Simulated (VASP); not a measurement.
# CdHgTe2 (an interface model) in VASP: single point with PBEsol

Aim: the single point of CdHgTe2 (an interface model) with PBEsol.

Program: VASP 6.6.1. These are calculated values, not measurements. Logs are shortened: lines on timing, memory, paths and dates and some standing lists are left out, and cuts for length are marked.

## (1) The cell of the first run

The cell holds layers of an interface, 24 atoms: a = 4.589 Å, b = 4.589 Å, c = 45.086 Å, α = 90.00°, β = 90.00°, γ = 120.00°.

## (2) Single point, PBEsol

INCAR reads:

```
SYSTEM = CdHgTe2
PREC     = Accurate       ! precision mode
ENCUT    = 400            ! plane-wave cutoff, eV
EDIFF    = 1E-6           ! SCF threshold, eV
ISMEAR   = -1             ! smearing method
SIGMA    = 0.05           ! smearing width, eV
LREAL    = .FALSE.        ! projectors in reciprocal space
LASPH    = .TRUE.         ! aspherical terms in the spheres
NELM     = 120            ! most SCF steps
ALGO     = Normal         ! electronic algorithm
ISIF     = 2              ! what is computed and relaxed
LWAVE    = .FALSE.        ! write WAVECAR
LCHARG   = .FALSE.        ! write CHGCAR
GGA      = PS             ! functional
NBANDS   = 126            ! bands
GGA_COMPAT= .FALSE.
```

KPOINTS reads:

```
regular mesh
0
G
  6 6 1
  0 0 0
```

POSCAR reads:

```
CdHgTe2
1.0
    3.2446380000     -3.2446380000      0.0000000000
    0.0000000000      3.2446380000     -3.2446380000
   26.0303610000     26.0303610000     26.0303610000
Cd Hg Te
6 6 12
Direct
    0.0000000000      0.0000000000      0.0000000000
    0.0000000000      0.0000000000      0.2492960000
    0.3333330000      0.6666670000      0.0830990000
    0.3333330000      0.6666670000      0.3323950000
    0.6666670000      0.3333330000      0.1661980000
    0.6666670000      0.3333330000      0.4154940000
    0.0000000000      0.0000000000      0.4985930000
    0.0000000000      0.0000000000      0.7492960000
    0.3333330000      0.6666670000      0.5821610000
    0.3333330000      0.6666670000      0.8328640000
    0.6666670000      0.3333330000      0.6657290000
    0.6666670000      0.3333330000      0.9164320000
    0.0000000000      0.0000000000      0.0623240000
    0.0000000000      0.0000000000      0.3116210000
    0.0000000000      0.0000000000      0.5612690000
    0.0000000000      0.0000000000      0.8119720000
    0.3333330000      0.6666670000      0.1454230000
    0.3333330000      0.6666670000      0.3947190000
    0.3333330000      0.6666670000      0.6448370000
    0.3333330000      0.6666670000      0.8955400000
    0.6666670000      0.3333330000      0.2285220000
    0.6666670000      0.3333330000      0.4778180000
    0.6666670000      0.3333330000      0.7284040000
    0.6666670000      0.3333330000      0.9791080000
```

Potentials or basis: VASP PAW PBE potentials, release 64 (Cd, Hg, Te).

Command:

```console
> cat potpaw_PBE.64/Cd/POTCAR potpaw_PBE.64/Hg/POTCAR potpaw_PBE.64/Te/POTCAR > POTCAR
> mpirun -np 1 vasp_std > vasp.out
```

OUTCAR:

```text
SYSTEM = CdHgTe2
   PREC = Accurate
   ENCUT = 400
   EDIFF = 1E-6
   ISMEAR = -1
   LREAL = .FALSE.
   LASPH = .TRUE.
   NELM = 120
   ISIF = 2
   GGA = PS

 ion  position               nearest neighbor table
   1  0.000  0.000  0.000-  13 2.81  24 2.81  24 2.81  24 2.81
   2  0.000  0.000  0.249-  21 2.81  21 2.81  21 2.81  14 2.81
   3  0.333  0.667  0.083-  17 2.81  13 2.81  13 2.81  13 2.81
   4  0.333  0.667  0.332-  14 2.81  14 2.81  14 2.81  18 2.81
   5  0.667  0.333  0.166-  21 2.81  17 2.81  17 2.81  17 2.81
   6  0.667  0.333  0.415-  22 2.81  18 2.81  18 2.81  18 2.81
[... 16 lines left out ...]
  23  0.667  0.333  0.728-   8 2.81   8 2.81   8 2.81  11 2.83
  24  0.667  0.333  0.979-   1 2.81   1 2.81   1 2.81  12 2.83

  LATTYP: Found a hexagonal cell.
 ALAT       =     4.5886110646
 C/A-ratio  =     9.8256110960

  Lattice vectors:

 A1 = (   3.2446380000,  -3.2446380000,   0.0000000000)
 A2 = (   0.0000000000,   3.2446380000,  -3.2446380000)
 A3 = (  26.0303610000,  26.0303610000,  26.0303610000)

Analysis of symmetry for initial positions (statically):
=====================================================================
 Subroutine PRICEL returns:
 Original cell was already a primitive cell.

 Routine SETGRP: Setting up the symmetry group for a
 hexagonal supercell.

 Subroutine GETGRP returns: Found  6 space group operations
 (whereof  6 operations were pure point group operations)
 out of a pool of 24 trial point group operations.

The static configuration has the point symmetry C_3v.

Analysis of symmetry for dynamics (positions and initial velocities):
=====================================================================
 Subroutine PRICEL returns:
 Original cell was already a primitive cell.

 Routine SETGRP: Setting up the symmetry group for a
 hexagonal supercell.

 Subroutine GETGRP returns: Found  6 space group operations
 (whereof  6 operations were pure point group operations)
 out of a pool of 24 trial point group operations.

The dynamic configuration has the point symmetry C_3v.

 Subroutine INISYM returns: Found  6 space group operations
 (whereof  6 operations are pure point group operations),
 and found     1 'primitive' translations

----------------------------------------------------------------------------------------

                                     Primitive cell

  volume of cell :     822.1176

  direct lattice vectors                    reciprocal lattice vectors
     3.244638000 -3.244638000  0.000000000     0.205467194 -0.102733597 -0.102733597
     0.000000000  3.244638000 -3.244638000     0.102733597  0.102733597 -0.205467194
    26.030361000 26.030361000 26.030361000     0.012805559  0.012805559  0.012805559

  length of vectors
     4.588611065  4.588611065 45.085907791     0.251644893  0.251644893  0.022179879

  position of ions in fractional coordinates (direct lattice)
     0.000000000  0.000000000  0.000000000
     0.000000000  0.000000000  0.249296000
     0.333333000  0.666667000  0.083099000
     0.333333000  0.666667000  0.332395000
     0.666667000  0.333333000  0.166198000
     0.666667000  0.333333000  0.415494000
[... 16 lines left out ...]
     0.666667000  0.333333000  0.728404000
     0.666667000  0.333333000  0.979108000

  ion indices of the primitive-cell ions
   primitive index   ion index
                 1           1
                 2           2
                 3           3
                 4           4
                 5           5
                 6           6
[... 16 lines left out ...]
                23          23
                24          24

----------------------------------------------------------------------------------------

 KPOINTS: regular mesh

Automatic generation of k-mesh.
 Grid dimensions read from file:
 generate k-points for:    6    6    1

 Generating k-lattice:

  Cartesian coordinates                     Fractional coordinates (reciprocal lattice)
     0.034244532 -0.017122266 -0.017122266     0.166666667  0.000000000  0.000000000
     0.017122266  0.017122266 -0.034244532     0.000000000  0.166666667  0.000000000
     0.012805559  0.012805559  0.012805559     0.000000000  0.000000000  1.000000000

  Length of vectors
     0.041940815  0.041940815  0.022179879

  Shift w.r.t. Gamma in fractional coordinates (k-lattice)
     0.000000000  0.000000000  0.000000000

 Subroutine IBZKPT returns following result:
 ===========================================

 Found      7 irreducible k-points:

 Following reciprocal coordinates:
            Coordinates               Weight
  0.000000  0.000000  0.000000      1.000000
  0.166667  0.000000  0.000000      6.000000
  0.333333  0.000000  0.000000      6.000000
  0.500000  0.000000  0.000000      3.000000
  0.166667  0.166667  0.000000      6.000000
  0.333333  0.166667  0.000000     12.000000
  0.333333  0.333333  0.000000      2.000000
   k-points           NKPTS =      7   k-points in BZ     NKDIM =      7   number of bands    NBANDS=    126
   number of dos      NEDOS =    301   number of ions     NIONS =     24
   total plane-waves  NPLWV = 264600
   dimension x,y,z NGX =    30 NGY =   30 NGZ =  294
   dimension x,y,z NGXF=    60 NGYF=   60 NGZF=  588
   ions per type =               6   6  12
   NGX,Y,Z   is equivalent  to a cutoff of  10.87, 10.87, 10.84 a.u.
   NGXF,Y,Z  is equivalent  to a cutoff of  21.74, 21.74, 21.68 a.u.
 SYSTEM =  CdHgTe2
   PREC   = accura    normal or accurate (medium, high low for compatibility)
   ISTART =      0    job   : 0-new  1-cont  2-samecut
   ICHARG =      2    charge: 1-file 2-atom 10-const
   ISPIN  =      1    spin polarized calculation?
   LNONCOLLINEAR =      F non collinear calculations
   LSORBIT =      F    spin-orbit coupling
   LASPH  =      T    aspherical Exc in radial PAW
   ENCUT  =  400.0 eV  29.40 Ry    5.42 a.u.   7.48  7.48 73.52*2*pi/ulx,y,z
   NELM   =    120;   NELMIN=  2; NELMDL= -5     # of ELM steps
   EDIFF  = 0.1E-05   stopping-criterion for ELM
   LREAL  =      F    real-space projection
[... 7 lines left out ...]
   TEBEG  =    0.0;   TEEND  =   0.0 temperature during run
   PSTRESS=    0.0 pullay stress
   NELECT =     216.0000    total number of electrons
   NUPDOWN=      -1.0000    fix difference up-down
   EMIN   =  10.00;   EMAX   =-10.00  energy-range for DOS
   EFERMI =   0.00;   METHOD = LEGACY
   ISMEAR =    -1;   SIGMA  =   0.05  broadening in eV -4-tet -1-fermi 0-gaus
   EFERMI_NEDOS =   21; number of points for ismear=-14 and -15
   IALGO  =     38    algorithm
   IMIX   =      4    mixing-type and parameters
     AMIX     =   0.40;   BMIX     =  1.00
     AMIX_MAG =   1.60;   BMIX_MAG =  1.00
  volume/ion in A,a.u.               =      34.25       231.16
  Fermi-wavevector in a.u.,A,eV,Ry     =   1.048531  1.981437 14.958491  1.099418
  Thomas-Fermi vector in A             =   2.183457
   LORBIT       =      0    0 simple, 1 ext, 2 COOP (PROOUT), +10 PAW based schemes
   GGA     = PS    functional components
   LHFCALC =     F    Hartree Fock is set to
   AEXX    =    0.0000 exact exchange contribution
   IVDW    =     0    specifies the selected vdW correction
   LEPSILON=     F    determine dielectric tensor
   LRPA    =     F    only Hartree local field effects (RPA)
 non-spin polarized calculation
  energy-cutoff  :      400.00
  volume of cell :      822.12
 maximum number of plane-waves:     15009
 NGX is ok and might be reduce to    30
   NGX = 15   NGY = 15   NGZ =147

 number of electron     216.0000084 magnetization

 Free energy of the ion-electron system (eV)
  ---------------------------------------------------
  ext. energy  EPLUGINS =         0.00000000
  ---------------------------------------------------
  free energy    TOTEN  =       -59.12392521 eV

  energy without entropy =      -59.11759633  energy(sigma->0) =      -59.12076077

 E-fermi :   2.6295     XC(G=0):  -8.8110

 val. band max:        2.6076945227   @ k =   0.0000   0.0000   0.0000
 cond. band min:       3.1100439379   @ k =   0.0000   0.0000   0.0000
 fundamental gap:      0.5023494152
 Fermi energy:         2.6295323688

 k-point     1 :       0.0000    0.0000    0.0000
  band No.  band energies     occupation
      1      -9.2340      2.00000
      2      -9.1560      2.00000
      3      -9.0596      2.00000
      4      -8.9519      2.00000
      5      -8.8778      2.00000
      6      -8.8270      2.00000
[... 112 lines left out ...]
    119       4.1462      0.00000
    120       4.1655      0.00000

 k-point     2 :       0.1667    0.0000    0.0000
  band No.  band energies     occupation
      1      -9.1188      2.00000
      2      -9.0460      2.00000
      3      -8.9578      2.00000
      4      -8.8604      2.00000
      5      -8.7904      2.00000
      6      -8.7475      2.00000
[... 112 lines left out ...]
    119       5.0512      0.00000
    120       5.0697      0.00000

 k-point     3 :       0.3333    0.0000    0.0000
  band No.  band energies     occupation
      1      -8.8561      2.00000
      2      -8.8001      2.00000
      3      -8.7362      2.00000
      4      -8.6687      2.00000
      5      -8.6092      2.00000
      6      -8.5886      2.00000
[... 112 lines left out ...]
    119       5.1578      0.00000
    120       5.2820      0.00000

 k-point     4 :       0.5000    0.0000    0.0000
  band No.  band energies     occupation
      1      -8.6904      2.00000
      2      -8.6521      2.00000
      3      -8.6117      2.00000
      4      -8.5711      2.00000
      5      -8.5329      2.00000
      6      -8.5154      2.00000
[... 112 lines left out ...]
    119       5.0030      0.00000
    120       5.1154      0.00000

 k-point     5 :       0.1667    0.1667    0.0000
  band No.  band energies     occupation
      1      -8.9278      2.00000
      2      -8.8663      2.00000
      3      -8.7947      2.00000
      4      -8.7178      2.00000
      5      -8.6559      2.00000
      6      -8.6250      2.00000
[... 112 lines left out ...]
    119       5.8610      0.00000
    120       5.9310      0.00000

 k-point     6 :       0.3333    0.1667    0.0000
  band No.  band energies     occupation
      1      -8.6941      2.00000
      2      -8.6545      2.00000
      3      -8.6130      2.00000
      4      -8.5716      2.00000
      5      -8.5332      2.00000
      6      -8.5162      2.00000
[... 112 lines left out ...]
    119       5.7476      0.00000
    120       5.9224      0.00000

 k-point     7 :       0.3333    0.3333    0.0000
  band No.  band energies     occupation
      1      -8.5646      2.00000
      2      -8.5631      2.00000
      3      -8.5495      2.00000
      4      -8.5471      2.00000
      5      -8.5145      2.00000
      6      -8.5113      2.00000
[... 112 lines left out ...]
    119       5.7726      0.00000
    120       5.8156      0.00000
 [bands above 120 left out]

------------------------ aborting loop because EDIFF is reached ----------------------------------------

  FORCE on cell =-STRESS in cart. coord.  units (eV):
  Direction    XX          YY          ZZ          XY          YZ          ZX
  --------------------------------------------------------------------------------------
  -------------------------------------------------------------------------------------
  Total        0.4735752      0.4735752      0.4735752     -0.4583499     -0.4583499     -0.4583499
  in kB        0.9229233      0.9229233      0.9229233     -0.8932516     -0.8932516     -0.8932516
  external PRESSURE =       0.9229233 kB  Pullay stress =       0.0000000 kB

 VOLUME and BASIS-vectors are now :
 -----------------------------------------------------------------------------
  energy-cutoff  :      400.00
  volume of cell :      822.12
      direct lattice vectors                 reciprocal lattice vectors
     3.244638000 -3.244638000  0.000000000     0.205467194 -0.102733597 -0.102733597
     0.000000000  3.244638000 -3.244638000     0.102733597  0.102733597 -0.205467194
    26.030361000 26.030361000 26.030361000     0.012805559  0.012805559  0.012805559

 POSITION                                       TOTAL-FORCE (eV/Angst)
 -----------------------------------------------------------------------------------
      0.00000      0.00000      0.00000        -0.012608     -0.012608     -0.012608
      6.48926      6.48926      6.48926        -0.003439     -0.003439     -0.003439
      3.24464      3.24465      0.00000         0.001915      0.001915      0.001915
      9.73391      9.73391      6.48927        -0.006844     -0.006844     -0.006844
      6.48929      3.24465      3.24465        -0.001144     -0.001144     -0.001144
     12.97855      9.73391      9.73391        -0.009682     -0.009682     -0.009682
[... 16 lines left out ...]
     21.12371     17.87907     17.87907        -0.026729     -0.026729     -0.026729
     27.64963     24.40499     24.40499        -0.001354     -0.001354     -0.001354
 -----------------------------------------------------------------------------------
    total drift:                                0.000160      0.000164      0.000159

  FREE ENERGIE OF THE ION-ELECTRON SYSTEM (eV)
  ---------------------------------------------------
  free  energy   TOTEN  =       -59.1239252147 eV

  energy  without entropy=      -59.1175963306  energy(sigma->0) =      -59.12076077
```

Run time: 20 min. Hardware: 1 thread of Intel Xeon 8259CL, shared host; peak memory 0.77 GiB.

What came out:

| Quantity | Value |
| --- | --- |
| Free energy | -59.1239 eV |
| Pressure | 0.1 GPa |
| Largest force | 0.067 eV/Å |
| Band gap on the k mesh | zero (filled and empty bands touch) |

Forces on the atoms (eV/Å):
```
Cd  -0.013 -0.013 -0.013
Cd  -0.003 -0.003 -0.003
Cd   0.002  0.002  0.002
Cd  -0.007 -0.007 -0.007
Cd  -0.001 -0.001 -0.001
Cd  -0.010 -0.010 -0.010
Hg   0.026  0.026  0.026
Hg   0.030  0.030  0.030
Hg   0.017  0.017  0.017
Hg   0.036  0.036  0.036
Hg   0.023  0.023  0.023
Hg   0.026  0.026  0.026
Te   0.002  0.002  0.002
Te   0.004  0.004  0.004
Te  -0.023 -0.023 -0.023
Te  -0.033 -0.033 -0.033
Te   0.001  0.001  0.001
Te   0.010  0.010  0.010
Te  -0.022 -0.022 -0.022
Te  -0.039 -0.039 -0.039
Te   0.002  0.002  0.002
Te  -0.001 -0.001 -0.001
Te  -0.027 -0.027 -0.027
Te  -0.001 -0.001 -0.001
```

Caveat: the PAW data sets were made with another functional, which shifts forces and pressure a little; spin-orbit coupling is left out, which moves the levels of the heavy elements.

The gap in the log of VASP goes by the Fermi energy; the results here count the filled bands.